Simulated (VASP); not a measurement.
# Li in VASP: single point with PBE

Aim: the single point of Li with PBE.

Everything below comes from runs of VASP 6.6.1. Logs are shortened: lines on timing, memory, paths and dates and some standing lists are left out, and cuts for length are marked.

### 1 The cell of the first run

The cell holds a sublattice, 1 atom: a = 7.460 Å, b = 7.460 Å, c = 7.460 Å, α = 60.00°, β = 60.00°, γ = 60.00°.

### 2 Single point, PBE

INCAR reads:

```
ALGO     = Normal         # electronic algorithm
EDIFF    = 1E-6           # SCF threshold, eV
ENCUT    = 650            # plane-wave cutoff, eV
GGA      = PE             # functional
GGA_COMPAT= F            
ISIF     = 2              # what is computed and relaxed
ISMEAR   = 0              # smearing method
LASPH    = T              # aspherical terms in the spheres
LCHARG   = F              # write CHGCAR
LREAL    = F              # projectors in reciprocal space
LWAVE    = F              # write WAVECAR
NBANDS   = 8              # bands
NELM     = 120            # most SCF steps
PREC     = Accurate       # precision mode
SIGMA    = 0.1            # smearing width, eV
```

KPOINTS reads:

```
k-points
0
Gamma
  4 4 4
```

POSCAR reads:

```
Li
1.0
    0.0000000000      5.2748990000      5.2748990000
    5.2748990000      0.0000000000      5.2748990000
    5.2748990000      5.2748990000      0.0000000000
Li
1
Direct
    0.5000000000      0.5000000000      0.5000000000
```

Potentials or basis: VASP PAW PBE potentials, release 64 (Li_sv).

Started as:

```console
cat potpaw_PBE.64/Li_sv/POTCAR > POTCAR
mpirun -np 1 vasp_std > vasp.out
```

OUTCAR:

```text
EDIFF = 1E-6
   ENCUT = 650
   GGA = PE
   ISIF = 2
   ISMEAR = 0
   LASPH = T
   LREAL = F
   NELM = 120
   PREC = Accurate

 ion  position               nearest neighbor table
   1  0.500  0.500  0.500-

  LATTYP: Found a face centered cubic cell.
 ALAT       =    10.5497980000

  Lattice vectors:

 A1 = (   0.0000000000,   5.2748990000,   5.2748990000)
 A2 = (   5.2748990000,   0.0000000000,   5.2748990000)
 A3 = (   5.2748990000,   5.2748990000,   0.0000000000)

Analysis of symmetry for initial positions (statically):
=====================================================================
 Subroutine PRICEL returns:
 Original cell was already a primitive cell.

 Routine SETGRP: Setting up the symmetry group for a
 face centered cubic supercell.

 Subroutine GETGRP returns: Found 48 space group operations
 (whereof 48 operations were pure point group operations)
 out of a pool of 48 trial point group operations.

The static configuration has the point symmetry O_h .

Analysis of symmetry for dynamics (positions and initial velocities):
=====================================================================
 Subroutine PRICEL returns:
 Original cell was already a primitive cell.

 Routine SETGRP: Setting up the symmetry group for a
 face centered cubic supercell.

 Subroutine GETGRP returns: Found 48 space group operations
 (whereof 48 operations were pure point group operations)
 out of a pool of 48 trial point group operations.

The dynamic configuration has the point symmetry O_h .

 Subroutine INISYM returns: Found 48 space group operations
 (whereof 48 operations are pure point group operations),
 and found     1 'primitive' translations

----------------------------------------------------------------------------------------

                                     Primitive cell

  volume of cell :     293.5435

  direct lattice vectors                    reciprocal lattice vectors
     0.000000000  5.274899000  5.274899000    -0.094788545  0.094788545  0.094788545
     5.274899000  0.000000000  5.274899000     0.094788545 -0.094788545  0.094788545
     5.274899000  5.274899000  0.000000000     0.094788545  0.094788545 -0.094788545

  length of vectors
     7.459833706  7.459833706  7.459833706     0.164178576  0.164178576  0.164178576

  position of ions in fractional coordinates (direct lattice)
     0.500000000  0.500000000  0.500000000

  ion indices of the primitive-cell ions
   primitive index   ion index
                 1           1

----------------------------------------------------------------------------------------

 KPOINTS: k-points

Automatic generation of k-mesh.
 Grid dimensions read from file:
 generate k-points for:    4    4    4

 Generating k-lattice:

  Cartesian coordinates                     Fractional coordinates (reciprocal lattice)
    -0.023697136  0.023697136  0.023697136     0.250000000  0.000000000  0.000000000
     0.023697136 -0.023697136  0.023697136     0.000000000  0.250000000  0.000000000
     0.023697136  0.023697136 -0.023697136     0.000000000  0.000000000  0.250000000

  Length of vectors
     0.041044644  0.041044644  0.041044644

  Shift w.r.t. Gamma in fractional coordinates (k-lattice)
     0.000000000  0.000000000  0.000000000

 Subroutine IBZKPT returns following result:
 ===========================================

 Found      8 irreducible k-points:

 Following reciprocal coordinates:
            Coordinates               Weight
  0.000000  0.000000  0.000000      1.000000
  0.250000  0.000000  0.000000      8.000000
  0.500000  0.000000  0.000000      4.000000
  0.250000  0.250000  0.000000      6.000000
  0.500000  0.250000  0.000000     24.000000
 -0.250000  0.250000  0.000000     12.000000
  0.500000  0.500000  0.000000      3.000000
 -0.250000  0.500000  0.250000      6.000000
   k-points           NKPTS =      8   k-points in BZ     NKDIM =      8   number of bands    NBANDS=      8
   number of dos      NEDOS =    301   number of ions     NIONS =      1
   total plane-waves  NPLWV = 262144
   dimension x,y,z NGX =    64 NGY =   64 NGZ =   64
   dimension x,y,z NGXF=   128 NGYF=  128 NGZF=  128
   ions per type =               1
   NGX,Y,Z   is equivalent  to a cutoff of  14.26, 14.26, 14.26 a.u.
   NGXF,Y,Z  is equivalent  to a cutoff of  28.53, 28.53, 28.53 a.u.
 SYSTEM =  unknown system
   PREC   = accura    normal or accurate (medium, high low for compatibility)
   ISTART =      0    job   : 0-new  1-cont  2-samecut
   ICHARG =      2    charge: 1-file 2-atom 10-const
   ISPIN  =      1    spin polarized calculation?
   LNONCOLLINEAR =      F non collinear calculations
   LSORBIT =      F    spin-orbit coupling
   LASPH  =      T    aspherical Exc in radial PAW
   ENCUT  =  650.0 eV  47.77 Ry    6.91 a.u.  15.51 15.51 15.51*2*pi/ulx,y,z
   NELM   =    120;   NELMIN=  2; NELMDL= -5     # of ELM steps
   EDIFF  = 0.1E-05   stopping-criterion for ELM
   LREAL  =      F    real-space projection
   EDIFFG = 0.1E-04   stopping-criterion for IOM
   NSW    =      0    number of steps for IOM
   IBRION =     -1    ionic relax: 0-MD 1-quasi-New 2-CG
   NFREE  =      0    steps in history (QN), initial steepest desc. (CG)
   ISIF   =      2    stress and relaxation
   ISYM   =      2    0-nonsym 1-usesym 2-fastsym
   POTIM  = 0.5000    time-step for ionic-motion
   TEBEG  =    0.0;   TEEND  =   0.0 temperature during run
   PSTRESS=    0.0 pullay stress
   NELECT =       3.0000    total number of electrons
   NUPDOWN=      -1.0000    fix difference up-down
   EMIN   =  10.00;   EMAX   =-10.00  energy-range for DOS
   EFERMI =   0.00;   METHOD = LEGACY
   ISMEAR =     0;   SIGMA  =   0.10  broadening in eV -4-tet -1-fermi 0-gaus
   EFERMI_NEDOS =   21; number of points for ismear=-14 and -15
   IALGO  =     38    algorithm
   IMIX   =      4    mixing-type and parameters
     AMIX     =   0.40;   BMIX     =  1.00
     AMIX_MAG =   1.60;   BMIX_MAG =  1.00
  volume/ion in A,a.u.               =     293.54      1980.93
  Fermi-wavevector in a.u.,A,eV,Ry     =   0.355269  0.671362  1.717277  0.126216
  Thomas-Fermi vector in A             =   1.270963
   LORBIT       =      0    0 simple, 1 ext, 2 COOP (PROOUT), +10 PAW based schemes
   GGA     = PE    functional components
   LHFCALC =     F    Hartree Fock is set to
   AEXX    =    0.0000 exact exchange contribution
   IVDW    =     0    specifies the selected vdW correction
   LEPSILON=     F    determine dielectric tensor
   LRPA    =     F    only Hartree local field effects (RPA)
 non-spin polarized calculation
 Gauss-broadening in eV      SIGMA  =   0.10
  energy-cutoff  :      650.00
  volume of cell :      293.54
 maximum number of plane-waves:     11082
 NGX is ok and might be reduce to    64
   NGX = 31   NGY = 31   NGZ = 31

 number of electron       2.9999999 magnetization

 Free energy of the ion-electron system (eV)
  ---------------------------------------------------
  ext. energy  EPLUGINS =         0.00000000
  ---------------------------------------------------
  free energy    TOTEN  =        -0.14106724 eV

  energy without entropy =       -0.11057268  energy(sigma->0) =       -0.12581996

 E-fermi :  -2.4093     XC(G=0):  -2.4340

 val. band max:       -2.4195004826   @ k =   0.5000   0.0000   0.0000
 cond. band min:      -2.3614659408   @ k =   0.5000   0.2500   0.0000
 fundamental gap:      0.0580345418
 Fermi energy:        -2.4092740066

 k-point     1 :       0.0000    0.0000    0.0000
  band No.  band energies     occupation
      1     -51.6212      2.00000
      2      -2.8317      2.00000
      3      -0.0446      0.00000
      4      -0.0446      0.00000
      5      -0.0446      0.00000
      6       0.9472      0.00000
      7       2.1032      0.00000
      8       2.1032      0.00000

 k-point     2 :       0.2500    0.0000    0.0000
  band No.  band energies     occupation
      1     -51.6212      2.00000
      2      -2.6675      1.99974
      3      -0.7013      0.00000
      4      -0.1143      0.00000
      5      -0.1143      0.00000
      6       1.2010      0.00000
      7       1.8532      0.00000
      8       2.1417      0.00000

 k-point     3 :       0.5000    0.0000    0.0000
  band No.  band energies     occupation
      1     -51.6212      2.00000
      2      -2.4195      1.11499
      3      -1.2535      0.00000
      4      -0.1729      0.00000
      5      -0.1729      0.00000
      6       1.0761      0.00000
      7       1.9238      0.00000
      8       1.9238      0.00000

 k-point     4 :       0.2500    0.2500    0.0000
  band No.  band energies     occupation
      1     -51.6212      2.00000
      2      -2.6126      1.99597
      3      -0.6239      0.00000
      4      -0.2783      0.00000
      5      -0.2783      0.00000
      6       1.2320      0.00000
      7       1.3212      0.00000
      8       2.0669      0.00000

 k-point     5 :       0.5000    0.2500    0.0000
  band No.  band energies     occupation
      1     -51.6212      2.00000
      2      -2.3615      0.49897
      3      -1.0526      0.00000
      4      -0.5917      0.00000
      5      -0.3321      0.00000
      6       1.0777      0.00000
      7       1.5646      0.00000
      8       2.0943      0.00000

 k-point     6 :      -0.2500    0.2500    0.0000
  band No.  band energies     occupation
      1     -51.6212      2.00000
      2      -2.4496      1.43125
      3      -0.9308      0.00000
      4      -0.6365      0.00000
      5      -0.1841      0.00000
      6       1.4251      0.00000
      7       1.7291      0.00000
      8       1.8032      0.00000

 k-point     7 :       0.5000    0.5000    0.0000
  band No.  band energies     occupation
      1     -51.6211      2.00000
      2      -2.2760      0.05947
      3      -1.1286      0.00000
      4      -0.4580      0.00000
      5      -0.4580      0.00000
      6       0.6967      0.00000
      7       0.9927      0.00000
      8       2.6489      0.00000

 k-point     8 :      -0.2500    0.5000    0.2500
  band No.  band energies     occupation
      1     -51.6211      2.00000
      2      -2.2638      0.03960
      3      -0.8729      0.00000
      4      -0.8729      0.00000
      5      -0.6107      0.00000
      6       1.2452      0.00000
      7       1.8521      0.00000
      8       1.8521      0.00000

------------------------ aborting loop because EDIFF is reached ----------------------------------------

  FORCE on cell =-STRESS in cart. coord.  units (eV):
  Direction    XX          YY          ZZ          XY          YZ          ZX
  --------------------------------------------------------------------------------------
  -------------------------------------------------------------------------------------
  Total       -0.2556952     -0.2556952     -0.2556952      0.0000000      0.0000000     -0.0000000
  in kB       -1.3955990     -1.3955990     -1.3955990      0.0000000      0.0000000     -0.0000000
  external PRESSURE =      -1.3955990 kB  Pullay stress =       0.0000000 kB

 VOLUME and BASIS-vectors are now :
 -----------------------------------------------------------------------------
  energy-cutoff  :      650.00
  volume of cell :      293.54
      direct lattice vectors                 reciprocal lattice vectors
     0.000000000  5.274899000  5.274899000    -0.094788545  0.094788545  0.094788545
     5.274899000  0.000000000  5.274899000     0.094788545 -0.094788545  0.094788545
     5.274899000  5.274899000  0.000000000     0.094788545  0.094788545 -0.094788545

 POSITION                                       TOTAL-FORCE (eV/Angst)
 -----------------------------------------------------------------------------------
      5.27490      5.27490      5.27490         0.000000      0.000000      0.000000
 -----------------------------------------------------------------------------------
    total drift:                               -0.000000     -0.000000      0.000000

  FREE ENERGIE OF THE ION-ELECTRON SYSTEM (eV)
  ---------------------------------------------------
  free  energy   TOTEN  =        -0.1410672374 eV

  energy  without entropy=       -0.1105726805  energy(sigma->0) =       -0.12581996
```

Wall time 81 s (1 thread of Intel Xeon 8259CL, shared host); peak memory 0.51 GiB.

What came out:

| Property | Result |
| --- | --- |
| Free energy | -0.1411 eV |
| Pressure | -0.1 GPa |

Levels at points of the mesh, in eV from the Fermi level:
| k point | band 1 | band 2 | band 3 | band 4 | band 5 | band 6 |
| --- | --- | --- | --- | --- | --- | --- |
| (0.00, 0.00, 0.00) | -49.21 | -0.42 | 2.36 | 2.36 | 2.36 | 3.36 |
| (0.50, 0.00, 0.00) | -49.21 | -0.01 | 1.16 | 2.24 | 2.24 | 3.49 |
| (0.50, 0.50, 0.00) | -49.21 | 0.13 | 1.28 | 1.95 | 1.95 | 3.11 |
